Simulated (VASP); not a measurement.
# Hf4Si4O15 (a cell with a defect) in VASP: further runs

Hf4Si4O15 (a cell with a defect) is run at these levels: PBE, LDA; tasks: single point.

All numbers are computed with VASP 6.6.1; they aren't measurements. Logs are shortened: lines on timing, memory, paths and dates and some standing lists are left out, and cuts for length are marked.

### Step 1. The cell of the first run

The cell holds a defect, 23 atoms: a = 6.647 Å, b = 6.647 Å, c = 6.015 Å, α = 90.00°, β = 90.00°, γ = 90.00°.

### Step 2. Single point, PBE

Contents of INCAR:

```
SYSTEM = Hf4Si4O15
PREC = Accurate
ENCUT = 520
EDIFF = 1E-6
ISMEAR = 0
SIGMA = 0.01
LREAL = .FALSE.
LASPH = .TRUE.
NELM = 120
ALGO = Normal
ISIF = 2
LWAVE = .FALSE.
LCHARG = .TRUE.
GGA = PE
LELF = .TRUE.
LVHAR = .TRUE.
NELECT = 144.0
NBANDS = 90
GGA_COMPAT = .FALSE.
```

Contents of KPOINTS:

```
Automatic mesh
0
Gamma
  1 1 1
  0.25 0.25 0.25
```

Contents of POSCAR:

```
Hf4Si4O15
1.0
    6.6465279248      0.0000000000      0.0000000000
    0.0000000000      6.6465279248      0.0000000000
    0.0000000000      0.0000000000      6.0147349639
Hf Si O
4 4 15
Direct
    0.0078189794     -0.0013590090      0.0001178612
    0.5183476262      0.4999863797      0.4915987583
   -0.0026710398      0.4986543869      0.2384652046
    0.5048460518     -0.0009121305      0.7491449488
   -0.0867186080      0.4982766748      0.7935793158
    0.5072810148     -0.0002150990      0.2485506864
    0.0074756983     -0.0011309150      0.5010557971
    0.4835130135      0.4993310823     -0.0007817011
    0.0139963140      0.8083855312      0.3227923438
    0.4939997409      0.3215373111      0.8088460167
    0.6925862807     -0.0002608216      0.0676321710
    0.3226390914      0.0006224332      0.0669759653
    0.8322021751      0.5009981042      0.5483034386
    0.0138533037      0.1909134228      0.3248274951
    0.4894149136      0.6773811544      0.8091221509
    0.3121006314      0.4988970709      0.2013866148
    0.8207311091     -0.0017128234      0.6798006214
   -0.0044968500      0.6839210855      0.9276268696
    0.5059152356      0.1868927394      0.4295137301
   -0.0026663219      0.3131278424      0.9267716649
    0.5065451813      0.8115002529      0.4282467773
    0.1887433097     -0.0020862214      0.6856747509
    0.6850917410      0.4989228167      0.1610566798
```

Potentials or basis: VASP PAW PBE potentials, release 64 (Hf_pv, Si, O).

Command:

```sh
cat potpaw_PBE.64/Hf_pv/POTCAR potpaw_PBE.64/Si/POTCAR potpaw_PBE.64/O/POTCAR > POTCAR
mpirun -np 1 vasp_std > vasp.out
```

OUTCAR:

```text
SYSTEM = Hf4Si4O15
   PREC = Accurate
   ENCUT = 520
   EDIFF = 1E-6
   ISMEAR = 0
   LREAL = .FALSE.
   LASPH = .TRUE.
   NELM = 120
   ISIF = 2
   GGA = PE
   NELECT = 144.0

 ion  position               nearest neighbor table
   1  0.008  0.999  0.000-  12 2.13  11 2.13  20 2.14  18 2.14  22 2.24  17 2.29   9 2.32  14 2.33
                             7 3.00   7 3.01   3 3.62   3 3.62   4 3.63   4 3.67
   2  0.518  0.500  0.492-  21 2.11  13 2.11  19 2.12  16 2.22  10 2.25  15 2.25  23 2.28   8 2.97
                             8 3.06   5 3.19   3 3.53   4 3.66   4 3.67   3 3.78
   3  0.997  0.499  0.238-  16 2.10  14 2.11   9 2.12  23 2.13  13 2.16  18 2.24  20 2.24   5 2.73
                             5 3.39   2 3.53   1 3.62   1 3.62   2 3.78
   4  0.505  0.999  0.749-  22 2.14  17 2.14  15 2.17  10 2.17  12 2.26  11 2.29  19 2.29  21 2.30
                             6 3.00   6 3.01   1 3.63   2 3.66   1 3.67   2 3.67
   5  0.913  0.498  0.794-  13 1.57  20 1.57  18 1.57   3 2.73   8 3.11   2 3.19   3 3.39
   6  0.507  1.000  0.249-  12 1.64  11 1.64  19 1.65  21 1.65   4 3.00   4 3.01
   7  0.007  0.999  0.501-  22 1.64  17 1.64   9 1.66  14 1.66   1 3.00   1 3.01
   8  0.484  0.499  0.999-  15 1.65  10 1.65  23 1.66  16 1.67   2 2.97   2 3.06   5 3.11
   9  0.014  0.808  0.323-   7 1.66   3 2.12   1 2.32
  10  0.494  0.322  0.809-   8 1.65   4 2.17   2 2.25
  11  0.693  1.000  0.068-   6 1.64   1 2.13   4 2.29
  12  0.323  0.001  0.067-   6 1.64   1 2.13   4 2.26
  13  0.832  0.501  0.548-   5 1.57   2 2.11   3 2.16
  14  0.014  0.191  0.325-   7 1.66   3 2.11   1 2.33
  15  0.489  0.677  0.809-   8 1.65   4 2.17   2 2.25
  16  0.312  0.499  0.201-   8 1.67   3 2.10   2 2.22
  17  0.821  0.998  0.680-   7 1.64   4 2.14   1 2.29
  18  0.996  0.684  0.928-   5 1.57   1 2.14   3 2.24
  19  0.506  0.187  0.430-   6 1.65   2 2.12   4 2.29
  20  0.997  0.313  0.927-   5 1.57   1 2.14   3 2.24
  21  0.507  0.812  0.428-   6 1.65   2 2.11   4 2.30
  22  0.189  0.998  0.686-   7 1.64   4 2.14   1 2.24
  23  0.685  0.499  0.161-   8 1.66   3 2.13   2 2.28

  LATTYP: Found a simple tetragonal cell.
 ALAT       =     6.6465279248
 C/A-ratio  =     0.9049439094

  Lattice vectors:

 A1 = (   6.6465279248,   0.0000000000,   0.0000000000)
 A2 = (   0.0000000000,   6.6465279248,   0.0000000000)
 A3 = (   0.0000000000,   0.0000000000,   6.0147349639)

Analysis of symmetry for initial positions (statically):
=====================================================================
 Subroutine PRICEL returns:
 Original cell was already a primitive cell.

 Routine SETGRP: Setting up the symmetry group for a
 simple tetragonal supercell.

 Subroutine GETGRP returns: Found  1 space group operations
 (whereof  1 operations were pure point group operations)
 out of a pool of 16 trial point group operations.

The static configuration has the point symmetry C_1 .

Analysis of symmetry for dynamics (positions and initial velocities):
=====================================================================
 Subroutine PRICEL returns:
 Original cell was already a primitive cell.

 Routine SETGRP: Setting up the symmetry group for a
 simple tetragonal supercell.

 Subroutine GETGRP returns: Found  1 space group operations
 (whereof  1 operations were pure point group operations)
 out of a pool of 16 trial point group operations.

The dynamic configuration has the point symmetry C_1 .

 Subroutine INISYM returns: Found  1 space group operations
 (whereof  1 operations are pure point group operations),
 and found     1 'primitive' translations

----------------------------------------------------------------------------------------

                                     Primitive cell

  volume of cell :     265.7089

  direct lattice vectors                    reciprocal lattice vectors
     6.646527925  0.000000000  0.000000000     0.150454495  0.000000000  0.000000000
     0.000000000  6.646527925  0.000000000     0.000000000  0.150454495  0.000000000
     0.000000000  0.000000000  6.014734964     0.000000000  0.000000000  0.166258365

  length of vectors
     6.646527925  6.646527925  6.014734964     0.150454495  0.150454495  0.166258365

  position of ions in fractional coordinates (direct lattice)
     0.007818979  0.998640991  0.000117861
     0.518347626  0.499986380  0.491598758
     0.997328960  0.498654387  0.238465205
     0.504846052  0.999087870  0.749144949
     0.913281392  0.498276675  0.793579316
     0.507281015  0.999784901  0.248550686
[... 15 lines left out ...]
     0.188743310  0.997913779  0.685674751
     0.685091741  0.498922817  0.161056680

  ion indices of the primitive-cell ions
   primitive index   ion index
                 1           1
                 2           2
                 3           3
                 4           4
                 5           5
                 6           6
[... 15 lines left out ...]
                22          22
                23          23

----------------------------------------------------------------------------------------

 KPOINTS: Automatic mesh

Automatic generation of k-mesh.
 Grid dimensions read from file:
 generate k-points for:    1    1    1

 Generating k-lattice:

  Cartesian coordinates                     Fractional coordinates (reciprocal lattice)
     0.150454495  0.000000000  0.000000000     1.000000000  0.000000000  0.000000000
     0.000000000  0.150454495  0.000000000     0.000000000  1.000000000  0.000000000
     0.000000000  0.000000000  0.166258365     0.000000000  0.000000000  1.000000000

  Length of vectors
     0.150454495  0.150454495  0.166258365

  Shift w.r.t. Gamma in fractional coordinates (k-lattice)
     0.250000000  0.250000000  0.250000000

 Subroutine IBZKPT returns following result:
 ===========================================

 Found      4 irreducible k-points:

 Following reciprocal coordinates:
            Coordinates               Weight
  0.250000  0.250000  0.250000      2.000000
 -0.250000  0.250000  0.250000      2.000000
 -0.250000 -0.250000  0.250000      2.000000
  0.250000 -0.250000  0.250000      2.000000
   k-points           NKPTS =      4   k-points in BZ     NKDIM =      4   number of bands    NBANDS=     90
   number of dos      NEDOS =    301   number of ions     NIONS =     23
   total plane-waves  NPLWV = 120000
   dimension x,y,z NGX =    50 NGY =   50 NGZ =   48
   dimension x,y,z NGXF=   100 NGYF=  100 NGZF=   96
   ions per type =               4   4  15
   NGX,Y,Z   is equivalent  to a cutoff of  12.51, 12.51, 13.27 a.u.
   NGXF,Y,Z  is equivalent  to a cutoff of  25.01, 25.01, 26.53 a.u.
 SYSTEM =  Hf4Si4O15
   PREC   = accura    normal or accurate (medium, high low for compatibility)
   ISTART =      0    job   : 0-new  1-cont  2-samecut
   ICHARG =      2    charge: 1-file 2-atom 10-const
   ISPIN  =      1    spin polarized calculation?
   LNONCOLLINEAR =      F non collinear calculations
   LSORBIT =      F    spin-orbit coupling
   LASPH  =      T    aspherical Exc in radial PAW
   ENCUT  =  520.0 eV  38.22 Ry    6.18 a.u.  12.36 12.36 11.18*2*pi/ulx,y,z
   NELM   =    120;   NELMIN=  2; NELMDL= -5     # of ELM steps
   EDIFF  = 0.1E-05   stopping-criterion for ELM
   LREAL  =      F    real-space projection
   EDIFFG = 0.1E-04   stopping-criterion for IOM
   NSW    =      0    number of steps for IOM
   IBRION =     -1    ionic relax: 0-MD 1-quasi-New 2-CG
   NFREE  =      0    steps in history (QN), initial steepest desc. (CG)
   ISIF   =      2    stress and relaxation
   ISYM   =      2    0-nonsym 1-usesym 2-fastsym
   POTIM  = 0.5000    time-step for ionic-motion
   TEBEG  =    0.0;   TEEND  =   0.0 temperature during run
   PSTRESS=    0.0 pullay stress
   NELECT =     144.0000    total number of electrons
   NUPDOWN=      -1.0000    fix difference up-down
   EMIN   =  10.00;   EMAX   =-10.00  energy-range for DOS
   EFERMI =   0.00;   METHOD = LEGACY
   ISMEAR =     0;   SIGMA  =   0.01  broadening in eV -4-tet -1-fermi 0-gaus
   EFERMI_NEDOS =   21; number of points for ismear=-14 and -15
   IALGO  =     38    algorithm
   IMIX   =      4    mixing-type and parameters
     AMIX     =   0.40;   BMIX     =  1.00
     AMIX_MAG =   1.60;   BMIX_MAG =  1.00
  volume/ion in A,a.u.               =      11.55        77.96
  Fermi-wavevector in a.u.,A,eV,Ry     =   1.334731  2.522275 24.238856  1.781506
  Thomas-Fermi vector in A             =   2.463489
   LORBIT       =      0    0 simple, 1 ext, 2 COOP (PROOUT), +10 PAW based schemes
   GGA     = PE    functional components
   LHFCALC =     F    Hartree Fock is set to
   AEXX    =    0.0000 exact exchange contribution
   IVDW    =     0    specifies the selected vdW correction
   LEPSILON=     F    determine dielectric tensor
   LRPA    =     F    only Hartree local field effects (RPA)
 non-spin polarized calculation
 Gauss-broadening in eV      SIGMA  =   0.01
  energy-cutoff  :      520.00
  volume of cell :      265.71
 maximum number of plane-waves:      7149
 NGX is ok and might be reduce to    50
   NGX = 25   NGY = 25   NGZ = 23

 number of electron     143.9999992 magnetization

 Free energy of the ion-electron system (eV)
  ---------------------------------------------------
  ext. energy  EPLUGINS =         0.00000000
  ---------------------------------------------------
  free energy    TOTEN  =      -216.10175928 eV

  energy without entropy =     -216.10175928  energy(sigma->0) =     -216.10175928

 E-fermi :   2.9994     XC(G=0): -10.6087

 val. band max:        2.9265220523   @ k =   0.2500   0.2500   0.2500
 cond. band min:       6.3839751546   @ k =   0.2500  -0.2500   0.2500
 fundamental gap:      3.4574531023
 Fermi energy:         2.9994243388

 k-point     1 :       0.2500    0.2500    0.2500
  band No.  band energies     occupation
      1     -27.1869      2.00000
      2     -27.0856      2.00000
      3     -26.9380      2.00000
      4     -26.8592      2.00000
      5     -26.7812      2.00000
      6     -26.7516      2.00000
[... 76 lines left out ...]
     83       9.4841      0.00000
     84       9.6852      0.00000

 k-point     2 :      -0.2500    0.2500    0.2500
  band No.  band energies     occupation
      1     -27.1872      2.00000
      2     -27.0853      2.00000
      3     -26.9378      2.00000
      4     -26.8594      2.00000
      5     -26.7812      2.00000
      6     -26.7516      2.00000
[... 76 lines left out ...]
     83       9.5753      0.00000
     84       9.6525      0.00000

 k-point     3 :      -0.2500   -0.2500    0.2500
  band No.  band energies     occupation
      1     -27.1872      2.00000
      2     -27.0853      2.00000
      3     -26.9378      2.00000
      4     -26.8594      2.00000
      5     -26.7812      2.00000
      6     -26.7516      2.00000
[... 76 lines left out ...]
     83       9.5607      0.00000
     84       9.6525      0.00000

 k-point     4 :       0.2500   -0.2500    0.2500
  band No.  band energies     occupation
      1     -27.1869      2.00000
      2     -27.0856      2.00000
      3     -26.9380      2.00000
      4     -26.8592      2.00000
      5     -26.7812      2.00000
      6     -26.7516      2.00000
[... 76 lines left out ...]
     83       9.4779      0.00000
     84       9.6822      0.00000
 [bands above 84 left out]

------------------------ aborting loop because EDIFF is reached ----------------------------------------

  FORCE on cell =-STRESS in cart. coord.  units (eV):
  Direction    XX          YY          ZZ          XY          YZ          ZX
  --------------------------------------------------------------------------------------
  -------------------------------------------------------------------------------------
  Total      -19.4655087    -22.6707238    -16.3070441     -0.1063006      0.0132067      3.0353502
  in kB     -117.3735333   -136.7004065    -98.3285569     -0.6409737      0.0796338     18.3026183
  external PRESSURE =    -117.4674989 kB  Pullay stress =       0.0000000 kB

 VOLUME and BASIS-vectors are now :
 -----------------------------------------------------------------------------
  energy-cutoff  :      520.00
  volume of cell :      265.71
      direct lattice vectors                 reciprocal lattice vectors
     6.646527925  0.000000000  0.000000000     0.150454495  0.000000000  0.000000000
     0.000000000  6.646527925  0.000000000     0.000000000  0.150454495  0.000000000
     0.000000000  0.000000000  6.014734964     0.000000000  0.000000000  0.166258365

 POSITION                                       TOTAL-FORCE (eV/Angst)
 -----------------------------------------------------------------------------------
      0.05197      6.63750      0.00071         0.057953     -0.025117     -0.023098
      3.44521      3.32317      2.95684         0.151616     -0.055339     -0.059561
      6.62877      3.31432      1.43431        -0.102851      0.046082     -0.082840
      3.35547      6.64047      4.50591        -0.064080      0.037746      0.012733
      6.07015      3.31181      4.77317        -0.029507      0.036771     -0.031933
      3.37166      6.64510      1.49497        -0.009926      0.002648      0.010905
[... 15 lines left out ...]
      1.25449      6.63266      4.12415         0.138960      0.018414      0.132034
      4.55348      3.31610      0.96871         0.133209      0.014781      0.131083
 -----------------------------------------------------------------------------------
    total drift:                                0.000088      0.000259     -0.000454

  FREE ENERGIE OF THE ION-ELECTRON SYSTEM (eV)
  ---------------------------------------------------
  free  energy   TOTEN  =      -216.1017592792 eV

  energy  without entropy=     -216.1017592792  energy(sigma->0) =     -216.10175928
```

Wall time 3.5 min (1 thread of Intel Xeon (Emerald Rapids), shared host); peak memory 0.37 GiB.

What came out:

```yaml
Free_energy: -216.1018 eV
Largest_force: 0.237 eV/Å
```

Forces in eV/Å, atoms in the order of the input:
```
Hf   0.058 -0.025 -0.023
Hf   0.152 -0.055 -0.060
Hf  -0.103  0.046 -0.083
Hf  -0.064  0.038  0.013
Si  -0.030  0.037 -0.032
Si  -0.010  0.003  0.011
Si   0.012 -0.009 -0.029
Si  -0.001 -0.022  0.019
O   -0.021 -0.144 -0.110
O   -0.010 -0.113 -0.137
O    0.129 -0.009 -0.143
O   -0.139 -0.016 -0.128
O   -0.112 -0.034 -0.127
O   -0.030  0.121 -0.129
O    0.029  0.123 -0.159
O   -0.107  0.006  0.147
O   -0.128  0.007  0.133
O    0.043  0.141  0.156
O    0.028  0.147  0.114
O    0.025 -0.158  0.174
O    0.007 -0.116  0.130
O    0.139  0.018  0.132
O    0.133  0.015  0.131
```

Levels at points of the mesh, in eV from the Fermi level:
```tsv
k point	band 68	band 69	band 70	band 71	band 72	band 73	band 74	band 75	band 76	band 77
(0.25, 0.25, 0.25)	-0.63	-0.53	-0.43	-0.30	-0.07	3.39	3.94	5.02	5.16	5.31
```

Caveat: the cell carries a net charge on a neutralising background, which shifts energy and pressure; the cell is charged against a uniform background, so pressure and absolute levels hang on convention; spin-orbit coupling is left out, which moves the levels of the heavy elements.

### Step 3. Single point, PBE

Contents of INCAR:

```
PREC = Accurate
ENCUT = 520
EDIFF = 1E-6
ISMEAR = -1
SIGMA = 0.01
LREAL = F
LASPH = T
NELM = 120
ALGO = Normal
ISIF = 2
LWAVE = F
LCHARG = T
GGA = PE
LELF = T
LVHAR = T
NBANDS = 90
NELECT = 144.0
GGA_COMPAT = F
```

Contents of KPOINTS:

```
Automatic mesh
0
Gamma
  1 1 1
```

POSCAR is that of step 2.

Potentials or basis: VASP PAW PBE potentials, release 64 (Hf_pv, Si, O).

Command:

```sh
cat potpaw_PBE.64/Hf_pv/POTCAR potpaw_PBE.64/Si/POTCAR potpaw_PBE.64/O/POTCAR > POTCAR
mpirun -np 1 vasp_gam > vasp.out
```

Run time: 82 s. Hardware: 1 thread of Intel Xeon 8481C, shared host; peak memory 0.32 GiB.

The run converged. Its results:

- Free energy: -213.2307 eV
- Largest force: 0.887 eV/Å

Forces in eV/Å, atoms in the order of the input:
```
Hf   0.139 -0.020  0.025
Hf   0.719 -0.035  0.518
Hf  -0.350  0.019  0.108
Hf   0.080  0.026  0.073
Si   0.200  0.037  0.166
Si   0.009 -0.003 -0.042
Si   0.005 -0.002 -0.057
Si   0.221 -0.022  0.004
O   -0.020 -0.148  0.467
O   -0.089 -0.231  0.408
O    0.171 -0.006  0.544
O   -0.190 -0.004  0.529
O   -0.032 -0.032  0.272
O   -0.030  0.124  0.472
O   -0.093  0.244  0.399
O   -0.448  0.006 -0.277
O   -0.192  0.006 -0.545
O   -0.174  0.036 -0.396
O   -0.016  0.253 -0.515
O   -0.183 -0.051 -0.392
O   -0.030 -0.224 -0.522
O    0.230  0.014 -0.573
O    0.072  0.012 -0.669
```

Levels at points of the mesh, in eV from the Fermi level:
| k point | band 69 | band 70 | band 71 | band 72 | band 73 | band 74 | band 75 | band 76 |
| --- | --- | --- | --- | --- | --- | --- | --- | --- |
| (0.00, 0.00, 0.00) | -0.72 | -0.65 | -0.46 | -0.26 | 2.69 | 3.55 | 4.88 | 5.07 |

Caveat: the k points lie up to 1.04 Å⁻¹ apart, too coarse for converged energies, forces and pressures; the cell carries a net charge on a neutralising background, which shifts energy and pressure; the cell is charged against a uniform background, so pressure and absolute levels hang on convention; spin-orbit coupling is left out, which moves the levels of the heavy elements.

### Step 4. Single point, LDA

Contents of INCAR:

```
  ALGO = Normal
  EDIFF = 1E-6
  ENCUT = 520
  GGA_COMPAT = False
  ISIF = 2
  ISMEAR = -1
  LASPH = True
  LCHARG = False
  LREAL = False
  LWAVE = False
  NBANDS = 90
  NELECT = 144.0
  NELM = 120
  PREC = Accurate
  SIGMA = 0.01
```

Contents of KPOINTS:

```
Automatic mesh
0
Gamma
  1 1 1
  0.25 0.25 0.25
```

POSCAR is that of step 3.

Potentials or basis: VASP PAW LDA potentials, release 64 (Hf_pv, Si, O).

Command:

```sh
cat potpaw_LDA.64/Hf_pv/POTCAR potpaw_LDA.64/Si/POTCAR potpaw_LDA.64/O/POTCAR > POTCAR
mpirun -np 1 vasp_std > vasp.out
```

Run time: 2.9 min. Hardware: 1 thread of Intel Xeon (Emerald Rapids), shared host; peak memory 0.31 GiB.

It converged, with:

| Item | Value |
| --- | --- |
| Free energy | -234.8926 eV |
| Largest force | 0.426 eV/Å |

Forces on the atoms (eV/Å):
```
Hf   0.062 -0.026 -0.084
Hf   0.408 -0.051 -0.111
Hf  -0.214  0.045 -0.194
Hf  -0.090  0.037  0.011
Si   0.058  0.039  0.016
Si  -0.013  0.003  0.009
Si   0.022 -0.010 -0.007
Si   0.034 -0.022  0.026
O   -0.067 -0.094 -0.223
O    0.065 -0.037 -0.211
O    0.075 -0.010 -0.232
O   -0.082 -0.020 -0.226
O   -0.217 -0.040 -0.185
O   -0.075  0.077 -0.241
O    0.115  0.050 -0.233
O   -0.034  0.006  0.144
O   -0.065  0.009  0.228
O   -0.098  0.060  0.320
O    0.047  0.103  0.195
O   -0.121 -0.080  0.339
O    0.024 -0.077  0.212
O    0.073  0.021  0.232
O    0.094  0.015  0.216
```

Levels at points of the mesh, in eV from the Fermi level:
| k point | band 68 | band 69 | band 70 | band 71 | band 72 | band 73 | band 74 | band 75 | band 76 | band 77 |
| --- | --- | --- | --- | --- | --- | --- | --- | --- | --- | --- |
| (0.25, 0.25, 0.25) | -0.90 | -0.80 | -0.70 | -0.57 | -0.34 | 2.94 | 3.57 | 4.63 | 4.78 | 4.90 |

Caveat: the cell carries a net charge on a neutralising background, which shifts energy and pressure; the cell is charged against a uniform background, so pressure and absolute levels hang on convention; spin-orbit coupling is left out, which moves the levels of the heavy elements.
